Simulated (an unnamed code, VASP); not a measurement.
## Sb2P3H: VASP beside the unnamed code

File INCAR:

```
PREC = Accurate
ENCUT = 500
EDIFF = 1E-7
ISMEAR = 0
SIGMA = 0.1
LREAL = F
LASPH = T
NELM = 120
ALGO = Normal
ISIF = 3
LWAVE = F
LCHARG = F
GGA = PE
IBRION = 2
NSW = 90
EDIFFG = -0.04
GGA_COMPAT = F
NELMIN = 4
```

Contents of KPOINTS:

```
regular mesh
0
Gamma
  4 4 2
```

POSCAR

```
Sb2P3H
1.0
    3.7737904900      0.0000000000      0.0000000000
    0.0000000000      3.7737904900      0.0000000000
    0.0000000000      0.0000000000      9.3931993700
Sb H P
2 1 3
Direct
    0.5000000000      0.5000000000      0.1864259300
    0.5000000000      0.5000000000      0.8135740700
    0.5000000000      0.5000000000      0.5000000000
    0.0000000000      0.5000000000      0.1636321100
    0.5000000000      0.0000000000      0.8363678900
    0.0000000000      0.0000000000      0.0000000000
```

Input for the unnamed code:

```yaml
crystal:
  lattice:
    - [3.77379049, 0.0, 0.0]
    - [0.0, 3.77379049, 0.0]
    - [0.0, 0.0, 9.39319937]
  atoms:
    - { symbol: Sb, position: [0.5, 0.5, 0.18642593] }
    - { symbol: Sb, position: [0.5, 0.5, 0.81357407] }
    - { symbol: H, position: [0.5, 0.5, 0.5] }
    - { symbol: P, position: [0.0, 0.5, 0.16363211] }
    - { symbol: P, position: [0.5, 0.0, 0.83636789] }
    - { symbol: P, position: [0.0, 0.0, 0.0] }
basis:
  ecutwfc: 420
kpoints:
  mp_grid: { grid: [4, 4, 2] }
hamiltonian:
  xc: pbe
scf:
  occupations: { method: gaussian, width: 0.1 }
  lower_state_search: "off"
output:
  forces: true
  stress: true
  eigenvalues: true
relax:
  adjacent_minimum: "off"
  f_tol: 0.04
  max_steps: 70
  cell: { stress_tol: 0.4 }
```

Alike in both runs: task relaxation of cell and atoms; functional PBE; k mesh 4 × 4 × 2; occupations gaussian, width 0.1 eV; no spin polarisation.

|  | VASP | unnamed code |
| --- | --- | --- |
| version | VASP 6.6.1 | unnamed code |
| potentials or method | VASP PAW PBE potentials, release 64 (Sb_d_GW, H, P), cutoff 500 eV | scalar-relativistic, plane waves, PAW |
| valence electrons in the cell | 46 | 46 |

The unnamed code gave:

- gap on the k mesh at the Fermi level, each at its own relaxed structure (eV): none
- relaxed volume (Å³/atom): 21.22
- relaxed length of the cell vector where the two differ most in proportion (Å): 11.964

Problem. What did VASP give for the same quantities?

Solution. gap on the k mesh at the Fermi level, each at its own relaxed structure (eV): none; relaxed volume (Å³/atom): 26.47; relaxed length of the cell vector where the two differ most in proportion (Å): 7.026.

A gap of «none» marks a metal or a gap that the smearing closes. One of these differences is far larger than is usual between the two programs; its cause wasn't traced.

The k mesh is coarse, so the values compare programs but aren't converged. Spin-orbit coupling is off throughout. Noted on VASP's run: the volume moved by over 15 %.

Time and hardware:

|  | VASP | unnamed code |
| --- | --- | --- |
| wall time | not given | 213 s |
| run on | 1 core | 1 thread |
| processor | AMD EPYC 9R45 (Zen 5) | Arm Neoverse N1 |
| launch command | `mpirun -np 1 vasp_std > vasp.out` | `dft run input.yaml --threads 1 --pin off --max-ram 2560MiB --backend cpu --events-out ev --progress --plain --runs-dir out` |

Each run was timed once on a host shared with other jobs, which can slow it. The unnamed code's time covers its whole relaxation, of 24 steps. The unnamed code was a development build.
